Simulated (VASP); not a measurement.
# Si11N16 (a cell with a defect) in VASP: further runs

Aim: see how the results for Si11N16 (a cell with a defect) move with the level of theory and the settings. Levels: PBE, LDA, PBEsol. Tasks: single point.

Everything below comes from runs of VASP 6.6.1. Logs are shortened: lines on timing, memory, paths and dates and some standing lists are left out, and cuts for length are marked.

## Step 1: The cell of the first run

The cell holds a defect, 27 atoms: a = 7.663 Å, b = 7.663 Å, c = 5.852 Å, α = 90.00°, β = 90.00°, γ = 120.00°.

## Step 2: Single point, PBE, collinear spin

INCAR reads:

```
SYSTEM = Si11N16
  ALGO = Normal
  EDIFF = 1E-6
  ENCUT = 520
  GGA = PE
  GGA_COMPAT = .FALSE.
  ISIF = 2
  ISMEAR = -1
  ISPIN = 2
  LASPH = .TRUE.
  LCHARG = .TRUE.
  LELF = .TRUE.
  LORBIT = 11
  LREAL = .FALSE.
  LVHAR = .TRUE.
  LWAVE = .FALSE.
  MAGMOM = 0 0 0 0 0 0 0 0 0 0 0 0.04 0 0 0 0.01 0.45 0 0 0.01 0.02 0 0.02 0.01 0.14 0.02 0
  NBANDS = 85
  NELECT = 127.0
  NELM = 200
  NUPDOWN = 1.0
  PREC = Accurate
  SIGMA = 0.01
```

KPOINTS reads:

```
Automatic mesh
0
Gamma
  1 1 1
  0.25 0.25 0.25
```

POSCAR reads:

```
Si11N16
1.0
    7.6633883300      0.0000000000      0.0000000000
   -3.8316941700      6.6366889800      0.0000000000
    0.0000000000      0.0000000000      5.8522780000
Si N
11 16
Direct
    0.2307826054      0.8293142886      0.3675153504
    0.4021374132      0.2257265640     -0.3727936369
    0.8215232767      0.5858499640      0.1285900977
    0.1774692458      0.4010029712      0.3765448258
    0.5876035229      0.7617643399      0.3745912276
    0.7671944582      0.1775856912      0.1273490425
    0.2296148736      0.8289163492      0.8836013942
    0.8213225207      0.5883970172      0.6271779980
    0.1759099224      0.4018139178      0.8694494691
    0.5878174977      0.7627690578      0.8756774712
    0.7634692232      0.1724986666      0.6255813548
    0.3297170749      0.6641720010      0.3759766710
    0.6884012029      0.3396295964      0.1379233864
    0.9666279611      0.6756592050      0.3825471039
    0.2918187799      0.9569512778      0.1254564462
    0.6715607502      0.7027350557      0.1250020932
    0.3334133909      0.3107088499      0.4018971758
    0.0366999981      0.3197067101      0.1229119669
    0.7013846580      0.0247725938      0.3770123361
    0.3294722145      0.6649999741      0.8698841716
    0.6634152377      0.3291023591      0.6318874462
    0.9651938551      0.6720250133      0.8728624990
    0.3015152363      0.9649481872      0.6260801349
    0.6706285093      0.7012670044      0.6255847723
    0.3302121451      0.3105171880      0.8502378048
    0.0211102260      0.3363464834      0.6219419173
    0.7020900745      0.0262090028      0.8750664271
```

Potentials or basis: VASP PAW PBE potentials, release 64 (Si, N).

Launch:

```bash
$ cat potpaw_PBE.64/Si/POTCAR potpaw_PBE.64/N/POTCAR > POTCAR
$ mpirun -np 1 vasp_std > vasp.out
```

OUTCAR:

```text
SYSTEM = Si11N16
   EDIFF = 1E-6
   ENCUT = 520
   GGA = PE
   ISIF = 2
   ISMEAR = -1
   ISPIN = 2
   LASPH = .TRUE.
   LORBIT = 11
   LREAL = .FALSE.
   NELECT = 127.0
   NELM = 200
   NUPDOWN = 1.0
   PREC = Accurate

 ion  position               nearest neighbor table
   1  0.231  0.829  0.368-  15 1.65  23 1.76  14 1.76  12 1.77   7 2.83   7 3.02   5 3.03   2 3.05
                             3 3.07   4 3.10   8 3.13
   2  0.402  0.226  0.627-  17 1.67  25 1.67  23 1.75  21 1.75  11 2.99   8 3.02   9 3.03   7 3.04
                             4 3.04   1 3.05
   3  0.822  0.586  0.129-  13 1.64  16 1.78  14 1.78  22 1.78   8 2.92   8 2.93   6 2.94   1 3.07
                             7 3.08   5 3.09  10 3.11
   4  0.177  0.401  0.377-  17 1.66  12 1.75  18 1.76  26 1.77   9 2.88   9 2.97   5 2.97   2 3.04
                             6 3.09   1 3.10  11 3.11
   5  0.588  0.762  0.375-  12 1.73  16 1.74  19 1.75  24 1.75  10 2.92  10 2.93   4 2.97   1 3.03
                             3 3.09   8 3.09  11 3.10   6 3.12
   6  0.767  0.178  0.127-  13 1.63  19 1.78  27 1.79  18 1.79  11 2.92  11 2.94   3 2.94   4 3.09
                             9 3.11   5 3.12  10 3.13
   7  0.230  0.829  0.884-  15 1.65  23 1.76  22 1.77  20 1.77   1 2.83   1 3.02  10 3.03   2 3.04
                             3 3.08   9 3.09   8 3.11
   8  0.821  0.588  0.627-  22 1.73  14 1.73  21 1.73  24 1.76   3 2.92   3 2.93  11 2.99   2 3.02
                            10 3.08   5 3.09   7 3.11   1 3.13
   9  0.176  0.402  0.869-  25 1.65  18 1.75  20 1.75  26 1.78   4 2.88   4 2.97  10 2.98   2 3.03
[... 7 lines left out ...]
  14  0.967  0.676  0.383-   8 1.73   1 1.76   3 1.78
  15  0.292  0.957  0.125-   1 1.65   7 1.65
  16  0.672  0.703  0.125-   5 1.74  10 1.75   3 1.78
  17  0.333  0.311  0.402-   4 1.66   2 1.67
  18  0.037  0.320  0.123-   9 1.75   4 1.76   6 1.79
  19  0.701  0.025  0.377-   5 1.75  11 1.76   6 1.78
  20  0.329  0.665  0.870-  10 1.73   9 1.75   7 1.77
  21  0.663  0.329  0.632-  11 1.72   8 1.73   2 1.75
  22  0.965  0.672  0.873-   8 1.73   7 1.77   3 1.78
  23  0.302  0.965  0.626-   2 1.75   7 1.76   1 1.76
  24  0.671  0.701  0.626-  10 1.75   5 1.75   8 1.76
  25  0.330  0.311  0.850-   9 1.65   2 1.67
  26  0.021  0.336  0.622-  11 1.73   4 1.77   9 1.78
  27  0.702  0.026  0.875-  10 1.75  11 1.76   6 1.79

  LATTYP: Found a hexagonal cell.
 ALAT       =     7.6633883300
 C/A-ratio  =     0.7636671597

  Lattice vectors:

 A1 = (   7.6633883300,   0.0000000000,   0.0000000000)
 A2 = (  -3.8316941700,   6.6366889800,   0.0000000000)
 A3 = (   0.0000000000,   0.0000000000,   5.8522780000)

Analysis of symmetry for initial positions (statically):
=====================================================================
 Subroutine PRICEL returns:
 Original cell was already a primitive cell.

 Routine SETGRP: Setting up the symmetry group for a
 hexagonal supercell.
[... 209 lines left out ...]

  energy without entropy =     -195.07937837  energy(sigma->0) =     -195.07937837

 E-fermi :   6.2520     XC(G=0): -10.6165

 val. band max:        6.0376411678   @ k =   0.5000   0.2500   0.2500
 cond. band min:       6.5935640485   @ k =  -0.2500   0.5000   0.2500
 fundamental gap:      0.5559228807
 Fermi energy:         6.3471662000

 spin component 1

 k-point     1 :       0.2500    0.2500    0.2500
  band No.  band energies     occupation
      1     -11.8698      1.00000
      2     -11.4403      1.00000
      3     -10.9973      1.00000
      4     -10.6010      1.00000
      5     -10.2797      1.00000
      6     -10.1213      1.00000
[... 457 lines left out ...]
     74      12.1225      0.00000
     75      12.2819      0.00000
 Fermi energy:         6.2519831150

 spin component 2

 k-point     1 :       0.2500    0.2500    0.2500
  band No.  band energies     occupation
      1     -11.8610      1.00000
      2     -11.4227      1.00000
      3     -10.9580      1.00000
      4     -10.5916      1.00000
      5     -10.2657      1.00000
      6     -10.1055      1.00000
[... 457 lines left out ...]
     74      12.1360      0.00000
     75      12.3016      0.00000
 [bands above 75 left out]

------------------------ aborting loop because EDIFF is reached ----------------------------------------

  FORCE on cell =-STRESS in cart. coord.  units (eV):
  Direction    XX          YY          ZZ          XY          YZ          ZX
  --------------------------------------------------------------------------------------
  -------------------------------------------------------------------------------------
  Total       40.0106157     35.8089599     30.4279693     -1.8754753      0.0072110      0.0032163
  in kB      215.3716673    192.7547294    163.7895934    -10.0954268      0.0388156      0.0173130
  external PRESSURE =     190.6386633 kB  Pullay stress =       0.0000000 kB

 VOLUME and BASIS-vectors are now :
 -----------------------------------------------------------------------------
  energy-cutoff  :      520.00
  volume of cell :      297.64
      direct lattice vectors                 reciprocal lattice vectors
     7.663388330  0.000000000  0.000000000     0.130490582  0.075338772  0.000000000
    -3.831694170  6.636688980  0.000000000     0.000000000  0.150677545  0.000000000
     0.000000000  0.000000000  5.852278000     0.000000000  0.000000000  0.170873632

 POSITION                                       TOTAL-FORCE (eV/Angst)
 -----------------------------------------------------------------------------------
     -1.40910      5.50390      2.15080        -0.079980     -0.029268     -0.009862
      2.21682      1.49808      3.67059        -0.051032      0.069529      0.052091
      4.05085      3.88810      0.75254         0.004811      0.062716     -0.061854
     -0.17650      2.66133      2.20365         0.036099      0.011435     -0.015320
      1.58419      5.05559      2.19221         0.037938     -0.089397      0.022937
      5.19886      1.17858      0.74528         0.117186     -0.026051     -0.068250
[... 19 lines left out ...]
     -1.12700      2.23223      3.63978        -0.112784     -0.115896      0.119451
      5.27996      0.17394      5.12113        -0.029369      0.090879      0.022538
 -----------------------------------------------------------------------------------
    total drift:                                0.000368     -0.000312     -0.000213

  FREE ENERGIE OF THE ION-ELECTRON SYSTEM (eV)
  ---------------------------------------------------
  free  energy   TOTEN  =      -195.0793783691 eV

  energy  without entropy=     -195.0793783691  energy(sigma->0) =     -195.07937837

 total charge

# of ion       s       p       d       tot
------------------------------------------
    1        0.688   1.005   0.000   1.693
    2        0.692   1.042   0.000   1.734
    3        0.689   0.999   0.000   1.688
    4        0.688   1.004   0.000   1.692
    5        0.684   0.985   0.000   1.669
    6        0.685   0.993   0.000   1.678
[... 19 lines left out ...]
   26        1.227   2.719   0.000   3.946
   27        1.223   2.713   0.000   3.936
--------------------------------------------------
tot         27.289  54.284   0.000  81.574

 magnetization (x)

# of ion       s       p       d       tot
------------------------------------------
    1       -0.000   0.001   0.000   0.000
    2       -0.003  -0.005   0.000  -0.008
    3       -0.000   0.001   0.000   0.001
    4       -0.000   0.001   0.000   0.001
    5       -0.000   0.000   0.000   0.000
    6       -0.001  -0.000   0.000  -0.001
[... 19 lines left out ...]
   26       -0.001   0.001   0.000   0.000
   27       -0.000  -0.000   0.000  -0.000
--------------------------------------------------
tot          0.023   0.689   0.000   0.712
```

OSZICAR:

```text
N       E                     dE             d eps       ncg     rms          rms(c)
DAV:   1     0.638836175210E+03    0.63884E+03   -0.62843E+04  2072   0.138E+03
DAV:   2    -0.176889983250E+03   -0.81573E+03   -0.78498E+03  2590   0.297E+02
DAV:   3    -0.229729522061E+03   -0.52840E+02   -0.52345E+02  2488   0.790E+01
[... 11 lines left out ...]
DAV:  15    -0.195079340753E+03   -0.42900E-04   -0.91787E-05  2240   0.352E-02    0.197E-02
DAV:  16    -0.195079363628E+03   -0.22875E-04   -0.43811E-05  2496   0.217E-02    0.114E-02
DAV:  17    -0.195079373207E+03   -0.95790E-05   -0.86314E-06  2208   0.109E-02    0.758E-03
DAV:  18    -0.195079377654E+03   -0.44466E-05   -0.59960E-06  2144   0.741E-03    0.421E-03
DAV:  19    -0.195079378369E+03   -0.71533E-06   -0.13589E-06  1608   0.423E-03
   1 F= -.19507938E+03 E0= -.19507938E+03  d E =-.123865E-13  mag=     1.0000
```

stdout:

```text
POSCAR found type information on POSCAR SiN
 POSCAR found :  2 types and      27 ions
 scaLAPACK will be used
 -----------------------------------------------------------------------------
|                                                                             |
|                                                                             |
|     You have a (more or less) 'large supercell' and for larger cells it     |
|     might be more efficient to use real-space projection operators.         |
|     Therefore, try LREAL= Auto in the INCAR file.                           |
|     Mind: For very accurate calculation, you might also keep the            |
|     reciprocal projection scheme (i.e. LREAL=.FALSE.).                      |
|                                                                             |
 -----------------------------------------------------------------------------

 LDA part: xc-table for (Slater+PW92), standard interpolation
 POSCAR, INCAR and KPOINTS ok, starting setup
 FFT: planning ... GRIDC
 FFT: planning ... GRID_SOFT
 FFT: planning ... GRID
 WAVECAR not read
 entering main loop
 the old and the new charge density differ
 old charge density:   124.00000 new  127.00000
    0.414E+01
```

It took 15 min on 1 thread of Intel Xeon 8259CL, shared host; peak memory 0.66 GiB.

Results:

| Quantity | Value |
| --- | --- |
| Free energy | -195.0794 eV |
| Largest force | 0.263 eV/Å |
| Net moment | 1.00 μB per cell |
| Site moments | Si +0.00, -0.01, -0.00 (each value once); N +0.01, +0.07, +0.00, +0.04, -0.00, +0.28 (each value once) μB |
| Valence electrons inside the program's atomic spheres | Si 1.69, 1.73, 1.67, 1.68, 1.70 (each value once); N 3.96, 3.93, 3.95, 3.90, 3.87, 3.94, 3.98, 3.88 (each value once) |

Forces in eV/Å, atoms in the order of the input:
```
Si  -0.080 -0.029 -0.010
Si  -0.051  0.070  0.052
Si   0.005  0.063 -0.062
Si   0.036  0.011 -0.015
Si   0.038 -0.089  0.023
Si   0.117 -0.026 -0.068
Si  -0.015 -0.060  0.084
Si  -0.013 -0.035  0.016
Si  -0.032  0.099 -0.028
Si  -0.011 -0.105  0.007
Si   0.084  0.097 -0.004
N   -0.049 -0.016  0.084
N   -0.047  0.018 -0.197
N    0.040  0.011 -0.127
N    0.023 -0.008 -0.006
N   -0.011 -0.001  0.042
N   -0.126  0.077  0.020
N   -0.100 -0.081  0.148
N   -0.008  0.114  0.015
N   -0.007 -0.035  0.034
N    0.076  0.014 -0.057
N    0.077  0.101  0.079
N    0.009 -0.098 -0.032
N   -0.004  0.013  0.021
N    0.193 -0.079 -0.159
N   -0.113 -0.116  0.119
N   -0.029  0.091  0.023
```

Caveat: the k points lie up to 0.54 Å⁻¹ apart; the cell carries a net charge on a neutralising background, which shifts energy and pressure; the cell is charged against a uniform background, so pressure and absolute levels hang on convention; the total moment is fixed, so each spin has its own Fermi level and the state may be an excited one.

(Continued in part 2 of 2.)
